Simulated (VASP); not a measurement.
HgTe:

```
Hg Te
1.0
     0.02456    3.31372    3.31372
     3.31372    0.02456    3.31372
     3.31372    3.31372    0.02456
Hg Te
1 1
Direct
  0.00069 0.00069 0.00069
  0.24931 0.24931 0.24931
```

This cell differs from its parent crystal: strain along [111] +1.1%.

Base run:

| Item | Value |
| --- | --- |
| Program | VASP 6.6.1 |
| Functional | PBE |
| Potentials or basis | VASP PAW PBE potentials, release 64 (Hg, Te) |
| Cutoff | 500 eV |
| k mesh | 6 × 6 × 6 |
| Occupations | fermi-dirac, width 0.02 eV |
| Spin | no spin polarisation |

Its results: band gap on the k mesh zero (filled and empty bands touch); pressure 0.9 GPa; largest force 0.008 eV/Å.

**Question.** The run is repeated on the same cell with these changes: functional from PBE to HSE06; cutoff from 500 eV to 400 eV; k mesh from 6 × 6 × 6 to 4 × 4 × 4. What comes out?

**Answer.** Band gap on the k mesh zero (filled and empty bands touch); pressure -0.4 GPa; largest force 0.008 eV/Å.

Several settings changed at once.

Caveats: some runs use coarse meshes; spin-orbit coupling is left out, which moves the levels of the heavy elements; semilocal functionals underestimate gaps, and a narrow one can read as zero (at least some runs); the PAW data sets were made with another functional, which shifts forces and pressure a little (at least some runs).

Wall time of the runs with 2 atoms in the input: PBE single point, 62 s; HSE06 single point, 21 min. They ran on one MPI rank of AMD EPYC 7R13. Launch command: `mpirun -np 1 vasp_std > vasp.out`. This isn't a like-for-like benchmark. The hosts were shared with other jobs, which can slow a run.
